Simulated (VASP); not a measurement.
# AlAs (gw) (Imm2) in VASP: a series of runs

The runs below take AlAs (gw) through single point, with PBEsol.

Everything below comes from runs of VASP 6.6.1. Logs are shortened: lines on timing, memory, paths and dates and some standing lists are left out, and cuts for length are marked.

## 1. The cell of the first run

It takes space group Imm2 (No. 44, orthorhombic). The conventional cell has a = 3.972 Å, b = 4.039 Å, c = 5.618 Å, α = 90.00°, β = 90.00°, γ = 90.00°. Within 3.2 Å of Al (site symmetry mm2) lie 4 As at 2.44 to 2.45 Å. Within 3.2 Å of As (site symmetry mm2) lie 4 Al at 2.44 to 2.45 Å.

## 2. Single point, PBEsol

INCAR reads:

```
PREC = Accurate
ENCUT = 500
EDIFF = 1E-6
ISMEAR = 0
SIGMA = 0.01
LREAL = False
LASPH = True
NELM = 120
ALGO = Normal
ISIF = 2
LWAVE = False
LCHARG = False
GGA = PS
NBANDS = 11
GGA_COMPAT = False
```

KPOINTS reads:

```
regular mesh
0
Gamma
  4 4 4
```

POSCAR reads:

```
AlAs
1.0
    0.0235195337      2.8323462329      2.8088266992
    2.8323462329      0.0235195337      2.8088266992
    2.8558657666      2.8558657666      0.0000000000
Al As
1 1
Direct
    0.0013113816      0.0013113816     -0.0013113816
    0.2486886184      0.2486886184      0.2513113816
```

Potentials or basis: VASP PAW PBE potentials, release 64 (Al, As).

Command:

```
cat potpaw_PBE.64/Al/POTCAR potpaw_PBE.64/As/POTCAR > POTCAR
mpirun -np 1 vasp_std > vasp.out
```

OUTCAR:

```text
PREC = Accurate
   ENCUT = 500
   EDIFF = 1E-6
   ISMEAR = 0
   LREAL = False
   LASPH = True
   NELM = 120
   ISIF = 2
   GGA = PS

 ion  position               nearest neighbor table
   1  0.001  0.001  0.999-   2 2.44   2 2.44   2 2.45   2 2.45
   2  0.249  0.249  0.251-   1 2.44   1 2.44   1 2.45   1 2.45

  LATTYP: Found a body centered orthorhombic cell.
 ALAT       =     3.9722808124
 B/A-ratio  =     1.0167468742
 C/A-ratio  =     1.4142135624

  Lattice vectors:

 A1 = (   2.8323462329,   0.0235195337,  -2.8088266992)
 A2 = (  -2.8323462329,  -0.0235195337,  -2.8088266992)
 A3 = (   0.0235195337,   2.8323462329,   2.8088266992)

Analysis of symmetry for initial positions (statically):
=====================================================================
 Subroutine PRICEL returns:
 Original cell was already a primitive cell.

 Routine SETGRP: Setting up the symmetry group for a
 body centered orthorhombic supercell.

 Subroutine GETGRP returns: Found  4 space group operations
 (whereof  4 operations were pure point group operations)
 out of a pool of  8 trial point group operations.

The static configuration has the point symmetry C_2v.

Analysis of symmetry for dynamics (positions and initial velocities):
=====================================================================
 Subroutine PRICEL returns:
 Original cell was already a primitive cell.

 Routine SETGRP: Setting up the symmetry group for a
 body centered orthorhombic supercell.

 Subroutine GETGRP returns: Found  4 space group operations
 (whereof  4 operations were pure point group operations)
 out of a pool of  8 trial point group operations.

The dynamic configuration has the point symmetry C_2v.

 Subroutine INISYM returns: Found  4 space group operations
 (whereof  4 operations are pure point group operations),
 and found     1 'primitive' translations

----------------------------------------------------------------------------------------

                                     Primitive cell

  volume of cell :      45.0627

  direct lattice vectors                    reciprocal lattice vectors
     0.023519534  2.832346233  2.808826699    -0.178010270  0.178010270  0.178010270
     2.832346233  0.023519534  2.808826699     0.178010270 -0.178010270  0.178010270
     2.855865767  2.855865767  0.000000000     0.175078257  0.175078257 -0.178010270

  length of vectors
     3.989015640  3.989015640  4.038804099     0.308322832  0.308322832  0.304946632

  position of ions in fractional coordinates (direct lattice)
     0.001311382  0.001311382  0.998688618
     0.248688618  0.248688618  0.251311382

  ion indices of the primitive-cell ions
   primitive index   ion index
                 1           1
                 2           2

----------------------------------------------------------------------------------------

 KPOINTS: regular mesh

Automatic generation of k-mesh.
 Grid dimensions read from file:
 generate k-points for:    4    4    4

 Generating k-lattice:

  Cartesian coordinates                     Fractional coordinates (reciprocal lattice)
    -0.044502568  0.044502568  0.044502568     0.250000000  0.000000000  0.000000000
     0.044502568 -0.044502568  0.044502568     0.000000000  0.250000000  0.000000000
     0.043769564  0.043769564 -0.044502568     0.000000000  0.000000000  0.250000000

  Length of vectors
     0.077080708  0.077080708  0.076236658

  Shift w.r.t. Gamma in fractional coordinates (k-lattice)
     0.000000000  0.000000000  0.000000000

 Subroutine IBZKPT returns following result:
 ===========================================

 Found     18 irreducible k-points:

 Following reciprocal coordinates:
            Coordinates               Weight
  0.000000  0.000000  0.000000      1.000000
  0.250000  0.000000  0.000000      4.000000
  0.500000  0.000000  0.000000      2.000000
  0.250000  0.250000  0.000000      2.000000
  0.500000  0.250000  0.000000      4.000000
 -0.250000  0.250000  0.000000      2.000000
[... 10 lines left out ...]
  0.250000  0.250000  0.500000      2.000000
 -0.250000  0.250000  0.500000      2.000000
   k-points           NKPTS =     18   k-points in BZ     NKDIM =     18   number of bands    NBANDS=     11
   number of dos      NEDOS =    301   number of ions     NIONS =      2
   total plane-waves  NPLWV =  27000
   dimension x,y,z NGX =    30 NGY =   30 NGZ =   30
   dimension x,y,z NGXF=    60 NGYF=   60 NGZF=   60
   ions per type =               1   1
   NGX,Y,Z   is equivalent  to a cutoff of  12.50, 12.50, 12.35 a.u.
   NGXF,Y,Z  is equivalent  to a cutoff of  25.01, 25.01, 24.70 a.u.
 SYSTEM =  unknown system
   PREC   = accura    normal or accurate (medium, high low for compatibility)
   ISTART =      0    job   : 0-new  1-cont  2-samecut
   ICHARG =      2    charge: 1-file 2-atom 10-const
   ISPIN  =      1    spin polarized calculation?
   LNONCOLLINEAR =      F non collinear calculations
   LSORBIT =      F    spin-orbit coupling
   LASPH  =      T    aspherical Exc in radial PAW
   ENCUT  =  500.0 eV  36.75 Ry    6.06 a.u.   7.27  7.27  7.36*2*pi/ulx,y,z
   NELM   =    120;   NELMIN=  2; NELMDL= -5     # of ELM steps
   EDIFF  = 0.1E-05   stopping-criterion for ELM
   LREAL  =      F    real-space projection
   EDIFFG = 0.1E-04   stopping-criterion for IOM
   NSW    =      0    number of steps for IOM
   IBRION =     -1    ionic relax: 0-MD 1-quasi-New 2-CG
   NFREE  =      0    steps in history (QN), initial steepest desc. (CG)
   ISIF   =      2    stress and relaxation
   ISYM   =      2    0-nonsym 1-usesym 2-fastsym
   POTIM  = 0.5000    time-step for ionic-motion
   TEBEG  =    0.0;   TEEND  =   0.0 temperature during run
   PSTRESS=    0.0 pullay stress
   NELECT =       8.0000    total number of electrons
   NUPDOWN=      -1.0000    fix difference up-down
   EMIN   =  10.00;   EMAX   =-10.00  energy-range for DOS
   EFERMI =   0.00;   METHOD = LEGACY
   ISMEAR =     0;   SIGMA  =   0.01  broadening in eV -4-tet -1-fermi 0-gaus
   EFERMI_NEDOS =   21; number of points for ismear=-14 and -15
   IALGO  =     38    algorithm
   IMIX   =      4    mixing-type and parameters
     AMIX     =   0.40;   BMIX     =  1.00
     AMIX_MAG =   1.60;   BMIX_MAG =  1.00
  volume/ion in A,a.u.               =      22.53       152.05
  Fermi-wavevector in a.u.,A,eV,Ry     =   0.920094  1.738726 11.518328  0.846573
  Thomas-Fermi vector in A             =   2.045361
   LORBIT       =      0    0 simple, 1 ext, 2 COOP (PROOUT), +10 PAW based schemes
   GGA     = PS    functional components
   LHFCALC =     F    Hartree Fock is set to
   AEXX    =    0.0000 exact exchange contribution
   IVDW    =     0    specifies the selected vdW correction
   LEPSILON=     F    determine dielectric tensor
   LRPA    =     F    only Hartree local field effects (RPA)
 non-spin polarized calculation
 Gauss-broadening in eV      SIGMA  =   0.01
  energy-cutoff  :      500.00
  volume of cell :       45.06
 maximum number of plane-waves:      1162
 NGX is ok and might be reduce to    30
   NGX = 15   NGY = 15   NGZ = 15

 number of electron       8.0000000 magnetization

 Free energy of the ion-electron system (eV)
  ---------------------------------------------------
  ext. energy  EPLUGINS =         0.00000000
  ---------------------------------------------------
  free energy    TOTEN  =        -9.93757473 eV

  energy without entropy =       -9.93757473  energy(sigma->0) =       -9.93757473

 E-fermi :   4.0460     XC(G=0):  -9.2033

 val. band max:        3.9582699375   @ k =   0.0000   0.0000   0.0000
 cond. band min:       5.1318189037   @ k =   0.5000   0.5000   0.0000
 fundamental gap:      1.1735489661
 Fermi energy:         4.0460425878

 k-point     1 :       0.0000    0.0000    0.0000
  band No.  band energies     occupation
      1      -8.0259      2.00000
      2       3.8150      2.00000
      3       3.9237      2.00000
      4       3.9583      2.00000
      5       5.9068      0.00000
      6       8.0532      0.00000
      7       8.1437      0.00000
      8       8.2408      0.00000
      9      12.6212      0.00000
     10      12.8006      0.00000
     11      12.9487      0.00000

 k-point     2 :       0.2500    0.0000    0.0000
  band No.  band energies     occupation
      1      -7.4297      2.00000
      2       0.5071      2.00000
      3       3.3176      2.00000
      4       3.4379      2.00000
      5       6.3977      0.00000
      6       8.6793      0.00000
      7       8.7971      0.00000
      8      10.3457      0.00000
      9      12.0373      0.00000
     10      12.1974      0.00000
     11      13.0925      0.00000

 k-point     3 :       0.5000    0.0000    0.0000
  band No.  band energies     occupation
      1      -6.5497      2.00000
      2      -1.7323      2.00000
      3       2.9632      2.00000
      4       3.0834      2.00000
      5       5.9046      0.00000
      6       8.3968      0.00000
      7       8.5307      0.00000
      8      11.4173      0.00000
      9      15.0377      0.00000
     10      15.3675      0.00000
     11      15.5189      0.00000

 k-point     4 :       0.2500    0.2500    0.0000
  band No.  band energies     occupation
      1      -7.2288      2.00000
      2       0.6823      2.00000
      3       2.4095      2.00000
      4       2.5939      2.00000
      5       6.3462      0.00000
      6       7.5962      0.00000
      7      10.6768      0.00000
      8      10.7538      0.00000
      9      11.3435      0.00000
     10      13.9125      0.00000
     11      16.0990      0.00000
[... 155 lines left out ...]
 k-point    16 :       0.5000    0.0000    0.5000
  band No.  band energies     occupation
      1      -6.0217      2.00000
      2      -1.6053      2.00000
      3       1.7061      2.00000
      4       1.7066      2.00000
      5       5.1880      0.00000
      6       6.1163      0.00000
      7      14.1017      0.00000
      8      14.2848      0.00000
      9      15.6321      0.00000
     10      16.3280      0.00000
     11      16.5317      0.00000

 k-point    17 :       0.2500    0.2500    0.5000
  band No.  band energies     occupation
      1      -6.6885      2.00000
      2      -0.6966      2.00000
      3       0.9734      2.00000
      4       3.0205      2.00000
      5       7.2686      0.00000
      6       9.6815      0.00000
      7       9.8085      0.00000
      8      10.2641      0.00000
      9      11.5573      0.00000
     10      13.8314      0.00000
     11      16.2349      0.00000

 k-point    18 :      -0.2500    0.2500    0.5000
  band No.  band energies     occupation
      1      -5.9860      2.00000
      2      -1.2407      2.00000
      3       0.6417      2.00000
      4       0.9992      2.00000
      5       8.1659      0.00000
      6       9.5978      0.00000
      7       9.6163      0.00000
      8       9.9195      0.00000
      9      14.3526      0.00000
     10      16.0752      0.00000
     11      16.3886      0.00000

------------------------ aborting loop because EDIFF is reached ----------------------------------------

  FORCE on cell =-STRESS in cart. coord.  units (eV):
  Direction    XX          YY          ZZ          XY          YZ          ZX
  --------------------------------------------------------------------------------------
  -------------------------------------------------------------------------------------
  Total        0.4137729      0.4137729      0.5345196     -0.2448886      0.0000000      0.0000000
  in kB       14.7114311     14.7114311     19.0045037     -8.7068596      0.0000000      0.0000000
  external PRESSURE =      16.1424553 kB  Pullay stress =       0.0000000 kB

 VOLUME and BASIS-vectors are now :
 -----------------------------------------------------------------------------
  energy-cutoff  :      500.00
  volume of cell :       45.06
      direct lattice vectors                 reciprocal lattice vectors
     0.023519534  2.832346233  2.808826699    -0.178010270  0.178010270  0.178010270
     2.832346233  0.023519534  2.808826699     0.178010270 -0.178010270  0.178010270
     2.855865767  2.855865767  0.000000000     0.175078257  0.175078257 -0.178010270

 POSITION                                       TOTAL-FORCE (eV/Angst)
 -----------------------------------------------------------------------------------
      2.85587      2.85587      0.00737         0.000000      0.000000     -0.003271
      1.42793      1.42793      1.39705        -0.000000     -0.000000      0.003271
 -----------------------------------------------------------------------------------
    total drift:                                0.000000      0.000000      0.000023

  FREE ENERGIE OF THE ION-ELECTRON SYSTEM (eV)
  ---------------------------------------------------
  free  energy   TOTEN  =        -9.9375747299 eV

  energy  without entropy=       -9.9375747299  energy(sigma->0) =       -9.93757473
```

Wall time 6.3 s (1 thread of AMD EPYC 9R45 (Zen 5), shared host); peak memory 0.13 GiB.

Results:

- Free energy: -9.9376 eV
- Pressure: 1.6 GPa
- Largest force: 0.003 eV/Å
- Band gap on the k mesh: 1.17 eV, indirect (least direct gap 1.95 eV)

Forces on the atoms (eV/Å):
```
Al   0.000  0.000 -0.003
As   0.000  0.000  0.003
```

Levels at points of the mesh, in eV from the valence-band top:
```
           k point  band 2  band 3  band 4  band 5  band 6  band 7
(0.00, 0.00, 0.00)   -0.14   -0.03    0.00    1.95    4.09    4.19
(0.50, 0.00, 0.00)   -5.69   -1.00   -0.87    1.95    4.44    4.57
(0.50, 0.50, 0.00)   -5.51   -2.41   -2.21    1.17    2.10   10.21
(0.00, 0.00, 0.50)   -5.73   -0.86   -0.85    2.10    4.59    4.59
(0.50, 0.00, 0.50)   -5.56   -2.25   -2.25    1.23    2.16   10.14
```

Caveat: the k points lie up to 0.48 Å⁻¹ apart; the PAW data sets were made with another functional, which shifts forces and pressure a little. A k mesh can miss the band edges.

## 3. Single point, PBEsol

INCAR reads:

```
SYSTEM = AlAs
ALGO = Normal
EDIFF = 1E-6
ENCUT = 500
GGA = PS
GGA_COMPAT = .FALSE.
ISIF = 2
ISMEAR = 0
LASPH = .TRUE.
LCHARG = .FALSE.
LREAL = .FALSE.
LWAVE = .FALSE.
NBANDS = 11
NELM = 120
PREC = Accurate
SIGMA = 0.01
```

KPOINTS reads:

```
k-points
0
G
  4 4 4
  0 0 0
```

POSCAR is that of step 2.

Potentials or basis: VASP PAW PBE potentials, release 64 (Al, As).

Command:

```
cat potpaw_PBE.64/Al/POTCAR potpaw_PBE.64/As/POTCAR > POTCAR
mpirun -np 1 vasp_std > vasp.out
```

Run time: 6.6 s. Hardware: 1 thread of AMD EPYC 9R45 (Zen 5), shared host; peak memory 0.13 GiB.

It converged, with:

```yaml
Free_energy: -9.9376 eV
Pressure: 1.6 GPa
Largest_force: 0.003 eV/Å
Band_gap_on_the_k_mesh: 1.17 eV, indirect (least direct gap 1.95 eV)
```

Forces on the atoms (eV/Å):
```
Al   0.000  0.000 -0.003
As   0.000  0.000  0.003
```

Stress tensor (GPa, compression positive):
```
 1.47 -0.87  0.00
-0.87  1.47  0.00
 0.00  0.00  1.90
```

Levels at points of the mesh, in eV from the valence-band top:
| k point | band 1 | band 2 | band 3 | band 4 | band 5 | band 6 | band 7 | band 8 |
| --- | --- | --- | --- | --- | --- | --- | --- | --- |
| (0.00, 0.00, 0.00) | -11.98 | -0.14 | -0.03 | 0.00 | 1.95 | 4.09 | 4.19 | 4.28 |
| (0.50, 0.00, 0.00) | -10.51 | -5.69 | -1.00 | -0.87 | 1.95 | 4.44 | 4.57 | 7.46 |
| (0.50, 0.50, 0.00) | -9.96 | -5.51 | -2.41 | -2.21 | 1.17 | 2.10 | 10.21 | 10.27 |
| (0.00, 0.00, 0.50) | -10.56 | -5.73 | -0.86 | -0.85 | 2.10 | 4.59 | 4.59 | 7.55 |
| (0.50, 0.00, 0.50) | -9.98 | -5.56 | -2.25 | -2.25 | 1.23 | 2.16 | 10.14 | 10.33 |

Caveat: the k points lie up to 0.48 Å⁻¹ apart; the PAW data sets were made with another functional, which shifts forces and pressure a little. A k mesh can miss the band edges.
